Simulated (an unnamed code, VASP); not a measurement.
**Si2Mo: VASP beside the unnamed code**

```
Si Mo
1.0
    -1.51192    1.70493    3.93651
     1.51192   -1.70493    3.93651
     1.51192    1.70493   -3.93651
Si Mo
2 1
Cartesian
  0.0000 0.0000 2.6382
  0.0000 0.0000 5.2348
  0.0000 0.0000 0.0000
```

Change from the starting cell: strain -0.0600 x Voigt [1, -1, 0, 0, 0, 0], atoms carried along.

Alike in both runs: task single point; functional PBE; k mesh 20 × 20 × 20; occupations gaussian, width 0.15 eV; no spin polarisation.

```csv
,VASP,unnamed code
version,VASP 6.6.1,unnamed code
potentials or method,"VASP PAW PBE potentials, release 64 (Si, Mo_sv)","scalar-relativistic, plane waves, PAW"
plane-wave cutoff (eV),520,420
valence electrons in the cell,22,22
```

|  | VASP | unnamed code | unnamed code less VASP |
| --- | --- | --- | --- |
| gap on the k mesh at the Fermi level (eV) | none | none | - |
| pressure (GPa) | 1.5 | 1.4 | -0.14 |
| traceless stress, the component that is largest in VASP (GPa) | 16.49 | 16.48 | -0.006 |
| rms of the force components (eV/Å) | 0.005 | 0.006 | +0.0017 |

Atom by atom the forces differ by 0.002 eV/Å (rms over components). A gap of «none» marks a metal or a gap that the smearing closes.

Run times:

|  | VASP | unnamed code |
| --- | --- | --- |
| wall time | not given | 33 s |
| run on | 1 core | 1 thread |
| processor | virtual AMD Turin | Arm Neoverse V2 |
| launch command | `mpirun -np 1 vasp_std > vasp.out` | `dft run input.yaml --threads 1 --pin off --max-ram 2560MiB --backend cpu --events-out ev --progress --plain --runs-dir out` |

Each run was timed once on a host shared with other jobs, which can slow it. A run may also have computed things that aren't shown. The unnamed code was a development build. These times show the scale of the cost.
